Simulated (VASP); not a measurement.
# Cr2Au (Fd-3m) in VASP: single point with PBE

Aim: the single point of Cr2Au with PBE.

Program: VASP 6.6.1. These are calculated values, not measurements. Logs are shortened: lines on timing, memory, paths and dates and some standing lists are left out, and cuts for length are marked.

## 1. The cell of the first run

It takes space group Fd-3m (No. 227, cubic). The conventional cell has a = 9.047 Å, b = 9.047 Å, c = 9.047 Å, α = 90.00°, β = 90.00°, γ = 90.00°. Within 4.9 Å of Au (site symmetry -43m) lie 12 Cr at 3.75 Å and 4 Au at 3.92 Å. Cr (site symmetry -3m) has 6 Cr at 3.20 Å and 6 Au at 3.75 Å within 4.2 Å.

## 2. Single point, PBE

Input file INCAR:

```
  PREC = Accurate
  ENCUT = 500
  EDIFF = 1E-6
  ISMEAR = 0
  SIGMA = 0.0108
  LREAL = F
  LASPH = T
  NELM = 120
  ALGO = Normal
  ISIF = 2
  LWAVE = F
  LCHARG = F
  GGA = PE
  NBANDS = 44
  GGA_COMPAT = F
```

Input file KPOINTS:

```
regular mesh
0
Gamma
  5 5 5
```

Input file POSCAR:

```
Cr2Au
1.0
    0.0000000000      4.5234460000      4.5234460000
    4.5234460000      0.0000000000      4.5234460000
    4.5234460000      4.5234460000      0.0000000000
Au Cr
2 4
Direct
    0.0000000000      0.0000000000      0.0000000000
    0.2500000000      0.2500000000      0.2500000000
    0.6250000000      0.6250000000      0.6250000000
    0.1250000000      0.6250000000      0.6250000000
    0.6250000000      0.6250000000      0.1250000000
    0.6250000000      0.1250000000      0.6250000000
```

Potentials or basis: VASP PAW PBE potentials, release 64 (Au, Cr_pv).

On the command line:

```bash
$ cat potpaw_PBE.64/Au/POTCAR potpaw_PBE.64/Cr_pv/POTCAR > POTCAR
$ mpirun -np 1 vasp_std > vasp.out
```

OUTCAR:

```text
PREC = Accurate
   ENCUT = 500
   EDIFF = 1E-6
   ISMEAR = 0
   LREAL = F
   LASPH = T
   NELM = 120
   ISIF = 2
   GGA = PE

 ion  position               nearest neighbor table
   1  0.000  0.000  0.000-
   2  0.250  0.250  0.250-
   3  0.625  0.625  0.625-
   4  0.125  0.625  0.625-
   5  0.625  0.625  0.125-
   6  0.625  0.125  0.625-

  LATTYP: Found a face centered cubic cell.
 ALAT       =     9.0468920000

  Lattice vectors:

 A1 = (   0.0000000000,   4.5234460000,   4.5234460000)
 A2 = (   4.5234460000,   0.0000000000,   4.5234460000)
 A3 = (   4.5234460000,   4.5234460000,   0.0000000000)

Analysis of symmetry for initial positions (statically):
=====================================================================
 Subroutine PRICEL returns:
 Original cell was already a primitive cell.

 Routine SETGRP: Setting up the symmetry group for a
 face centered cubic supercell.

 Subroutine GETGRP returns: Found 48 space group operations
 (whereof 24 operations were pure point group operations)
 out of a pool of 48 trial point group operations.

The static configuration has the point symmetry T_d .
 The point group associated with its full space group is O_h .

Analysis of symmetry for dynamics (positions and initial velocities):
=====================================================================
 Subroutine PRICEL returns:
 Original cell was already a primitive cell.

 Routine SETGRP: Setting up the symmetry group for a
 face centered cubic supercell.

 Subroutine GETGRP returns: Found 48 space group operations
 (whereof 24 operations were pure point group operations)
 out of a pool of 48 trial point group operations.

The dynamic configuration has the point symmetry T_d .
 The point group associated with its full space group is O_h .

 Subroutine INISYM returns: Found 48 space group operations
 (whereof 24 operations are pure point group operations),
 and found     1 'primitive' translations

----------------------------------------------------------------------------------------

                                     Primitive cell

  volume of cell :     185.1136

[... 77 lines left out ...]
   LSORBIT =      F    spin-orbit coupling
   LASPH  =      T    aspherical Exc in radial PAW
   ENCUT  =  500.0 eV  36.75 Ry    6.06 a.u.  11.66 11.66 11.66*2*pi/ulx,y,z
   NELM   =    120;   NELMIN=  2; NELMDL= -5     # of ELM steps
   EDIFF  = 0.1E-05   stopping-criterion for ELM
   LREAL  =      F    real-space projection
   EDIFFG = 0.1E-04   stopping-criterion for IOM
   NSW    =      0    number of steps for IOM
   IBRION =     -1    ionic relax: 0-MD 1-quasi-New 2-CG
   NFREE  =      0    steps in history (QN), initial steepest desc. (CG)
   ISIF   =      2    stress and relaxation
   ISYM   =      2    0-nonsym 1-usesym 2-fastsym
   POTIM  = 0.5000    time-step for ionic-motion
   TEBEG  =    0.0;   TEEND  =   0.0 temperature during run
   PSTRESS=    0.0 pullay stress
   NELECT =      70.0000    total number of electrons
   NUPDOWN=      -1.0000    fix difference up-down
   EMIN   =  10.00;   EMAX   =-10.00  energy-range for DOS
   EFERMI =   0.00;   METHOD = LEGACY
   ISMEAR =     0;   SIGMA  =   0.01  broadening in eV -4-tet -1-fermi 0-gaus
   EFERMI_NEDOS =   21; number of points for ismear=-14 and -15
   IALGO  =     38    algorithm
   IMIX   =      4    mixing-type and parameters
     AMIX     =   0.40;   BMIX     =  1.00
     AMIX_MAG =   1.60;   BMIX_MAG =  1.00
  volume/ion in A,a.u.               =      30.85       208.20
  Fermi-wavevector in a.u.,A,eV,Ry     =   1.183845  2.237142 19.068409  1.401488
  Thomas-Fermi vector in A             =   2.320071
   LORBIT       =      0    0 simple, 1 ext, 2 COOP (PROOUT), +10 PAW based schemes
   GGA     = PE    functional components
   LHFCALC =     F    Hartree Fock is set to
   AEXX    =    0.0000 exact exchange contribution
   IVDW    =     0    specifies the selected vdW correction
   LEPSILON=     F    determine dielectric tensor
   LRPA    =     F    only Hartree local field effects (RPA)
 non-spin polarized calculation
 Gauss-broadening in eV      SIGMA  =   0.01
  energy-cutoff  :      500.00
  volume of cell :      185.11
 maximum number of plane-waves:      4712
   NGX = 23   NGY = 23   NGZ = 23

 number of electron      70.0000041 magnetization

 Free energy of the ion-electron system (eV)
  ---------------------------------------------------
  ext. energy  EPLUGINS =         0.00000000
  ---------------------------------------------------
  free energy    TOTEN  =       -26.07933112 eV

  energy without entropy =      -26.07619875  energy(sigma->0) =      -26.07776494

 E-fermi :   2.0470     XC(G=0):  -9.0010

 val. band max:        2.0468406060   @ k =   0.4000   0.2000   0.0000
 cond. band min:       2.0527340109   @ k =  -0.4000   0.4000   0.2000
 fundamental gap:      0.0058934049
 Fermi energy:         2.0469700035

 k-point     1 :       0.0000    0.0000    0.0000
  band No.  band energies     occupation
      1     -41.1096      2.00000
      2     -41.1096      2.00000
      3     -41.1096      2.00000
      4     -41.1095      2.00000
      5     -41.1095      2.00000
      6     -41.0874      2.00000
[... 459 lines left out ...]
     43       2.4622      0.00000
     44       2.6464      0.00000

------------------------ aborting loop because EDIFF is reached ----------------------------------------

  FORCE on cell =-STRESS in cart. coord.  units (eV):
  Direction    XX          YY          ZZ          XY          YZ          ZX
  --------------------------------------------------------------------------------------
  -------------------------------------------------------------------------------------
  Total      -25.2151241    -25.2151241    -25.2151241      0.0000000      0.0000000     -0.0000000
  in kB     -218.2395542   -218.2395542   -218.2395542      0.0000000      0.0000000     -0.0000000
  external PRESSURE =    -218.2395542 kB  Pullay stress =       0.0000000 kB

 VOLUME and BASIS-vectors are now :
 -----------------------------------------------------------------------------
  energy-cutoff  :      500.00
  volume of cell :      185.11
      direct lattice vectors                 reciprocal lattice vectors
     0.000000000  4.523446000  4.523446000    -0.110535198  0.110535198  0.110535198
     4.523446000  0.000000000  4.523446000     0.110535198 -0.110535198  0.110535198
     4.523446000  4.523446000  0.000000000     0.110535198  0.110535198 -0.110535198

 POSITION                                       TOTAL-FORCE (eV/Angst)
 -----------------------------------------------------------------------------------
      0.00000      0.00000      0.00000         0.000000      0.000000      0.000000
      2.26172      2.26172      2.26172        -0.000000     -0.000000     -0.000000
      5.65431      5.65431      5.65431         0.000000      0.000000      0.000000
      5.65431      3.39258      3.39258         0.000000      0.000000      0.000000
      3.39258      3.39258      5.65431         0.000000      0.000000      0.000000
      3.39258      5.65431      3.39258         0.000000      0.000000      0.000000
 -----------------------------------------------------------------------------------
    total drift:                                0.000000      0.000000      0.000000

  FREE ENERGIE OF THE ION-ELECTRON SYSTEM (eV)
  ---------------------------------------------------
  free  energy   TOTEN  =       -26.0793311188 eV

  energy  without entropy=      -26.0761987516  energy(sigma->0) =      -26.07776494
```

OSZICAR:

```text
N       E                     dE             d eps       ncg     rms          rms(c)
DAV:   1     0.651562365034E+03    0.65156E+03   -0.37377E+04  1040   0.150E+03
DAV:   2     0.258935128512E+02   -0.62567E+03   -0.61036E+03   888   0.418E+02
DAV:   3    -0.294861062632E+02   -0.55380E+02   -0.52757E+02  1384   0.104E+02
DAV:   4    -0.333885354300E+02   -0.39024E+01   -0.37422E+01  1184   0.219E+01
DAV:   5    -0.336097807497E+02   -0.22125E+00   -0.21842E+00  1180   0.509E+00    0.212E+01
DAV:   6    -0.592938612010E+02   -0.25684E+02   -0.23802E+02  1340   0.648E+01    0.989E+01
DAV:   7    -0.233734705911E+02    0.35920E+02   -0.32873E+02  1432   0.488E+01    0.149E+01
DAV:   8    -0.266634723465E+02   -0.32900E+01   -0.38102E+01  1196   0.172E+01    0.670E+00
DAV:   9    -0.265762425724E+02    0.87230E-01   -0.31153E+00  1224   0.535E+00    0.517E+00
DAV:  10    -0.263510732275E+02    0.22517E+00   -0.44737E-01  1228   0.217E+00    0.346E+00
DAV:  11    -0.262018504664E+02    0.14922E+00   -0.17268E-01  1224   0.143E+00    0.221E+00
DAV:  12    -0.261024244384E+02    0.99426E-01   -0.21861E-01  1220   0.173E+00    0.132E+00
DAV:  13    -0.260830081300E+02    0.19416E-01   -0.81791E-02  1260   0.964E-01    0.469E-01
DAV:  14    -0.260795989314E+02    0.34092E-02   -0.15224E-02  1300   0.411E-01    0.209E-01
DAV:  15    -0.260793322032E+02    0.26673E-03   -0.24837E-03  1316   0.170E-01    0.417E-02
DAV:  16    -0.260793418980E+02   -0.96948E-05   -0.13469E-04  1112   0.439E-02    0.299E-02
DAV:  17    -0.260793318247E+02    0.10073E-04   -0.62079E-05  1228   0.285E-02    0.552E-03
DAV:  18    -0.260793311188E+02    0.70587E-06   -0.58414E-06  1120   0.977E-03
   1 F= -.26079331E+02 E0= -.26077765E+02  d E =-.313237E-02
```

Wall time 2.1 min (1 thread of Intel Xeon 8481C, shared host); peak memory 0.34 GiB.

Results:

```yaml
Free_energy: -26.0793 eV
Pressure: -21.8 GPa
Band_gap_on_the_k_mesh: zero (bands 35 and 36 overlap by 0.37 eV)
```

Levels at points of the mesh, in eV from the Fermi level:
| k point | band 33 | band 34 | band 35 | band 36 | band 37 | band 38 |
| --- | --- | --- | --- | --- | --- | --- |
| (0.00, 0.00, 0.00) | 0.08 | 0.27 | 0.27 | 0.27 | 0.37 | 0.37 |

Caveat: the cell stands under tension; spin-orbit coupling is left out, which moves the levels of the heavy elements; the run has no spin polarisation. Spin polarisation is off, so any magnetic state and its effect on volume and gap are missing.
